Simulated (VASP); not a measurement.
# HfN (Fm-3m) in VASP: elastic constants with PBEsol

Aim: the elastic constants of HfN with PBEsol.

All numbers are computed with VASP 6.6.1; they aren't measurements. Logs are shortened: lines on timing, memory, paths and dates and some standing lists are left out, and cuts for length are marked.

### Step 1. The cell of the first run

The structure is cubic, space group Fm-3m (No. 225). Conventional cell: a = 4.502 Å, b = 4.502 Å, c = 4.502 Å, α = 90.00°, β = 90.00°, γ = 90.00°. Within 3.0 Å of Hf (site symmetry m-3m) lie 6 N at 2.25 Å. Within 3.0 Å of N (site symmetry m-3m) lie 6 Hf at 2.25 Å.

### Step 2. Elastic constants, PBEsol

File INCAR:

```
PREC     = Accurate       # precision mode
ENCUT    = 600            # plane-wave cutoff, eV
EDIFF    = 1E-8           # SCF threshold, eV
ISMEAR   = 0              # smearing method
SIGMA    = 0.2            # smearing width, eV
LREAL    = F              # projectors in reciprocal space
LASPH    = T              # aspherical terms in the spheres
NELM     = 60             # most SCF steps
ALGO     = Normal         # electronic algorithm
ISIF     = 3              # what is computed and relaxed
LWAVE    = F              # write WAVECAR
LCHARG   = F              # write CHGCAR
GGA      = PS             # functional
NBANDS   = 14             # bands
IBRION   = 6              # ionic algorithm
NFREE    = 2            
POTIM    = 0.015          # step
NSW      = 1              # ionic steps
```

File KPOINTS:

```
regular mesh
0
Gamma
  16 16 16
```

File POSCAR:

```
HfN
1.0
    0.0000000000      2.2508288425      2.2508288425
    2.2508288425      0.0000000000      2.2508288425
    2.2508288425      2.2508288425      0.0000000000
Hf N
1 1
Direct
    0.0000000000      0.0000000000      0.0000000000
    0.5000000000      0.5000000000      0.5000000000
```

Potentials or basis: VASP PAW PBE potentials, release 64 (Hf_pv, N).

Launch:

```sh
$ cat potpaw_PBE.64/Hf_pv/POTCAR potpaw_PBE.64/N/POTCAR > POTCAR
$ mpirun -np 1 vasp_std > vasp.out
```

OUTCAR:

```text
PREC = Accurate
   ENCUT = 600
   EDIFF = 1E-8
   ISMEAR = 0
   LREAL = F
   LASPH = T
   NELM = 60
   ISIF = 3
   GGA = PS
   IBRION = 6
   NFREE = 2
   POTIM = 0.015
   NSW = 1

 ion  position               nearest neighbor table
   1  0.000  0.000  0.000-   2 2.25   2 2.25   2 2.25   2 2.25   2 2.25   2 2.25
   2  0.500  0.500  0.500-   1 2.25   1 2.25   1 2.25   1 2.25   1 2.25   1 2.25

  LATTYP: Found a face centered cubic cell.
 ALAT       =     4.5016576850

  Lattice vectors:

 A1 = (   0.0000000000,   2.2508288425,   2.2508288425)
 A2 = (   2.2508288425,   0.0000000000,   2.2508288425)
 A3 = (   2.2508288425,   2.2508288425,   0.0000000000)

Analysis of symmetry for initial positions (statically):
=====================================================================
 Subroutine PRICEL returns:
 Original cell was already a primitive cell.

 Routine SETGRP: Setting up the symmetry group for a
 face centered cubic supercell.

 Subroutine GETGRP returns: Found 48 space group operations
 (whereof 48 operations were pure point group operations)
 out of a pool of 48 trial point group operations.

The static configuration has the point symmetry O_h .

Analysis of symmetry for dynamics (positions and initial velocities):
=====================================================================
 Subroutine PRICEL returns:
 Original cell was already a primitive cell.

 Routine SETGRP: Setting up the symmetry group for a
 face centered cubic supercell.

 Subroutine GETGRP returns: Found 48 space group operations
 (whereof 48 operations were pure point group operations)
 out of a pool of 48 trial point group operations.

The dynamic configuration has the point symmetry O_h .

 Subroutine INISYM returns: Found 48 space group operations
 (whereof 48 operations are pure point group operations),
 and found     1 'primitive' translations

----------------------------------------------------------------------------------------

                                     Primitive cell

  volume of cell :      22.8064

  direct lattice vectors                    reciprocal lattice vectors
     0.000000000  2.250828842  2.250828842    -0.222140391  0.222140391  0.222140391
     2.250828842  0.000000000  2.250828842     0.222140391 -0.222140391  0.222140391
     2.250828842  2.250828842  0.000000000     0.222140391  0.222140391 -0.222140391

  length of vectors
     3.183152676  3.183152676  3.183152676     0.384758444  0.384758444  0.384758444

  position of ions in fractional coordinates (direct lattice)
     0.000000000  0.000000000  0.000000000
     0.500000000  0.500000000  0.500000000

  ion indices of the primitive-cell ions
   primitive index   ion index
                 1           1
                 2           2

----------------------------------------------------------------------------------------

 KPOINTS: regular mesh

Automatic generation of k-mesh.
 Grid dimensions read from file:
 generate k-points for:   16   16   16

 Generating k-lattice:

  Cartesian coordinates                     Fractional coordinates (reciprocal lattice)
    -0.013883774  0.013883774  0.013883774     0.062500000  0.000000000  0.000000000
     0.013883774 -0.013883774  0.013883774     0.000000000  0.062500000  0.000000000
     0.013883774  0.013883774 -0.013883774     0.000000000  0.000000000  0.062500000

  Length of vectors
     0.024047403  0.024047403  0.024047403

  Shift w.r.t. Gamma in fractional coordinates (k-lattice)
     0.000000000  0.000000000  0.000000000

 Subroutine IBZKPT returns following result:
 ===========================================

 Found    145 irreducible k-points:

 Following reciprocal coordinates:
            Coordinates               Weight
  0.000000  0.000000  0.000000      1.000000
  0.062500  0.000000  0.000000      8.000000
  0.125000  0.000000  0.000000      8.000000
  0.187500  0.000000  0.000000      8.000000
  0.250000  0.000000  0.000000      8.000000
  0.312500  0.000000  0.000000      8.000000
[... 68 lines left out ...]
 finite differences with symmetry
 non-spin polarized calculation
 Gauss-broadening in eV      SIGMA  =   0.20
  energy-cutoff  :      600.00
  volume of cell :       22.81
 maximum number of plane-waves:       778
 NGX is ok and might be reduce to    28

--------------------------------------- Ionic step        1  -------------------------------------------

 number of electron      15.0000002 magnetization

 Free energy of the ion-electron system (eV)
  ---------------------------------------------------
  ext. energy  EPLUGINS =         0.00000000
  ---------------------------------------------------
  free energy    TOTEN  =       -23.00113138 eV

  energy without entropy =      -22.98985697  energy(sigma->0) =      -22.99549418

------------------------ aborting loop because EDIFF is reached ----------------------------------------

  FORCE on cell =-STRESS in cart. coord.  units (eV):
  Direction    XX          YY          ZZ          XY          YZ          ZX
  --------------------------------------------------------------------------------------
  -------------------------------------------------------------------------------------
  Total       -0.3248109     -0.3248109     -0.3248109     -0.0000000      0.0000000     -0.0000000
  in kB      -22.8183240    -22.8183240    -22.8183240     -0.0000000      0.0000000     -0.0000000
  external PRESSURE =     -22.8183240 kB  Pullay stress =       0.0000000 kB
[... 89 lines left out ...]
  FREE ENERGIE OF THE ION-ELECTRON SYSTEM (eV)
  ---------------------------------------------------
  free  energy   TOTEN  =       -22.9953097149 eV

  energy  without entropy=      -22.9841304178  energy(sigma->0) =      -22.98972007

[... ionic steps 4 to 14 ...]

--------------------------------------- Ionic step       15  -------------------------------------------

 number of electron      15.0000001 magnetization

------------------------ aborting loop because EDIFF is reached ----------------------------------------
[... 67 lines left out ...]
--------------------------------------- Ionic step       17  -------------------------------------------

 number of electron      15.0000002 magnetization

 Free energy of the ion-electron system (eV)
  ---------------------------------------------------
  ext. energy  EPLUGINS =         0.00000000
  ---------------------------------------------------
  free energy    TOTEN  =       -22.99977059 eV

  energy without entropy =      -22.98849553  energy(sigma->0) =      -22.99413306

 E-fermi :   8.2955     XC(G=0): -12.9507

 val. band max:        8.2951943687   @ k =   0.0625   0.0625   0.0000
 cond. band min:       8.2970718164   @ k =   0.0625   0.0625   0.0000
 fundamental gap:      0.0018774477
 Fermi energy:         8.2955145294

 k-point     1 :       0.0000    0.0000    0.0000
  band No.  band energies     occupation
      1     -22.7215      2.00000
      2     -22.7211      2.00000
      3     -22.7211      2.00000
      4      -9.2082      2.00000
      5       5.2951      2.00000
      6       5.2951      2.00000
      7       5.2955      2.00000
      8       7.9184      1.99234
      9       7.9227      1.99161
     10       7.9227      1.99161
     11      10.2114      0.00000
     12      10.2659      0.00000
     13      10.2710      0.00000
     14      17.8597      0.00000
[... 377 lines left out ...]
      1     -22.8231      2.00000
      2     -22.7465      2.00000
      3     -22.7232      2.00000
      4      -8.9633      2.00000
      5       4.2578      2.00000
      6       4.6152      2.00000
      7       4.9319      2.00000
      8       8.0662      1.89513
      9       8.1267      1.76732
     10       8.5485      0.07362
     11      10.4022      0.00000
     12      11.2221      0.00000
     13      11.3352      0.00000
     14      18.6700      0.00000

 [... further k-points ...]

------------------------ aborting loop because EDIFF is reached ----------------------------------------

  FORCE on cell =-STRESS in cart. coord.  units (eV):
  Direction    XX          YY          ZZ          XY          YZ          ZX
  --------------------------------------------------------------------------------------
  -------------------------------------------------------------------------------------
  Total       -0.3116280     -0.3247072     -0.3247072      0.0000000      0.0000000      0.0000000
  in kB      -21.8922147    -22.8110380    -22.8110380      0.0000000      0.0000000      0.0000000
  external PRESSURE =     -22.5047636 kB  Pullay stress =       0.0000000 kB
[... 17 lines left out ...]
  FREE ENERGIE OF THE ION-ELECTRON SYSTEM (eV)
  ---------------------------------------------------
  free  energy   TOTEN  =       -22.9997705935 eV

  energy  without entropy=      -22.9884955256  energy(sigma->0) =      -22.99413306

 INTERNAL STRAIN TENSORS FROM STRAINED CELLS
 ============================================

 INTERNAL STRAIN TENSOR FOR ION    1 for displacements in x,y,z  (eV/Angst):
          X           Y           Z          XY          YZ          ZX
  --------------------------------------------------------------------------------
  x     0.00000    -0.00000     0.00000     0.00000     0.00000    -0.00000
  y    -0.00000     0.00000    -0.00000    -0.00000     0.00000    -0.00000
  z     0.00000     0.00000    -0.00000    -0.00000    -0.00000     0.00000

 INTERNAL STRAIN TENSORS FROM DISPLACED ATOMS
 ============================================

 INTERNAL STRAIN TENSOR FOR ION    1 for displacements in x,y,z  (eV/Angst):
          X           Y           Z          XY          YZ          ZX
  --------------------------------------------------------------------------------
  x     0.00000     0.00000     0.00000     0.00000     0.00000     0.00000
  y     0.00000     0.00000     0.00000     0.00000     0.00000     0.00000
  z     0.00000     0.00000     0.00000     0.00000     0.00000     0.00000

 INTERNAL STRAIN TENSOR FOR ION    2 for displacements in x,y,z  (eV/Angst):
          X           Y           Z          XY          YZ          ZX
  --------------------------------------------------------------------------------
  x     0.00000     0.00000     0.00000     0.00000     0.00000     0.00000
  y     0.00000     0.00000     0.00000     0.00000     0.00000     0.00000
  z     0.00000     0.00000     0.00000     0.00000     0.00000     0.00000

 Eigenvectors and eigenvalues of the dynamical matrix
 ----------------------------------------------------

   1 f  =   15.089400 THz    94.809497 2PiTHz  503.328207 cm-1    62.404716 meV
             X         Y         Z           dx          dy          dz
      0.000000  0.000000  0.000000     0.000000    0.269690    0.000000
      2.250829  2.250829  2.250829     0.000000   -0.962947    0.000000
[... 21 lines left out ...]
   6 f/i=    0.000092 THz     0.000575 2PiTHz    0.003055 cm-1     0.000379 meV
             X         Y         Z           dx          dy          dz
      0.000000  0.000000  0.000000     0.000000    0.000000    0.962947
      2.250829  2.250829  2.250829     0.000000    0.000000    0.269690

--------------------------------------------------------------------------------------------------------

 ELASTIC MODULI CONTR FROM IONIC RELAXATION (kBar)
 Direction    XX          YY          ZZ          XY          YZ          ZX
 --------------------------------------------------------------------------------
 XX           0.0000      0.0000      0.0000      0.0000      0.0000      0.0000
 YY           0.0000      0.0000      0.0000      0.0000      0.0000      0.0000
 ZZ           0.0000      0.0000      0.0000      0.0000      0.0000      0.0000
 XY           0.0000      0.0000      0.0000      0.0000      0.0000      0.0000
 YZ           0.0000      0.0000      0.0000      0.0000      0.0000      0.0000
 ZX           0.0000      0.0000      0.0000      0.0000      0.0000      0.0000
 --------------------------------------------------------------------------------

 TOTAL ELASTIC MODULI (kBar)
 Direction    XX          YY          ZZ          XY          YZ          ZX
 --------------------------------------------------------------------------------
 XX        6342.2912   1102.9821   1102.9821     -0.0000     -0.0000      0.0000
 YY        1102.9821   6342.2912   1102.9821      0.0000      0.0000      0.0000
 ZZ        1102.9821   1102.9821   6342.2912      0.0000      0.0000     -0.0000
 XY          -0.0000      0.0000      0.0000   1266.0888      0.0000     -0.0000
 YZ          -0.0000      0.0000      0.0000      0.0000   1266.0888      0.0000
 ZX           0.0000      0.0000     -0.0000     -0.0000      0.0000   1266.0888
 --------------------------------------------------------------------------------
```

Wall time 23 min (1 thread of Intel Xeon 6975P-C (Granite Rapids), shared host); peak memory 0.8 GiB.

What came out:

| Item | Value |
| --- | --- |
| Elastic constants C11, C12, C44 | 632, 108, 127 GPa |
| Voigt bulk modulus | 283 GPa |
| Highest phonon frequency at Γ | 503 cm⁻¹ |

Phonon frequencies in cm⁻¹ (negative: imaginary):
| q point | frequencies |
| --- | --- |
| (0.000, 0.000, 0.000) | 0 0 0 503 503 503 |

Elastic tensor in Voigt notation (GPa, in the Cartesian axes of the cell as first typed):
```
632 108 108   0   0   0
108 632 108   0   0   0
108 108 632   0   0   0
  0   0   0 127   0   0
  0   0   0   0 127   0
  0   0   0   0   0 127
```

Clamped-ion elastic tensor (GPa):
```
632 108 108   0   0   0
108 632 108   0   0   0
108 108 632   0   0   0
  0   0   0 127   0   0
  0   0   0   0 127   0
  0   0   0   0   0 127
```

Note on the elastic constants: the cell is under a tension of 2.3 GPa (a pressure of −2.3 GPa), the mean of the first three numbers on the first "in kB" line of OUTCAR. By convention, VASP's IBRION = 6 tables give the curvature of the energy in logarithmic strain, while the moduli and stability follow from the slopes of stress against strain. In a stressed cell the two differ by the pressure in the nine constants of the upper-left block (C11, C12, …, C33). So 2.3 GPa was taken from those nine, and the others, such as C44, are unchanged. That makes C11 632 GPa in place of 634, and the Voigt bulk modulus 283 GPa in place of 285. The table in the OUTCAR excerpt is as VASP printed it.

Caveat: the cell is under stress, which shifts elastic constants; the PAW data sets were made with another functional, which shifts forces and pressure a little; spin-orbit coupling is left out, which moves the levels of the heavy elements.
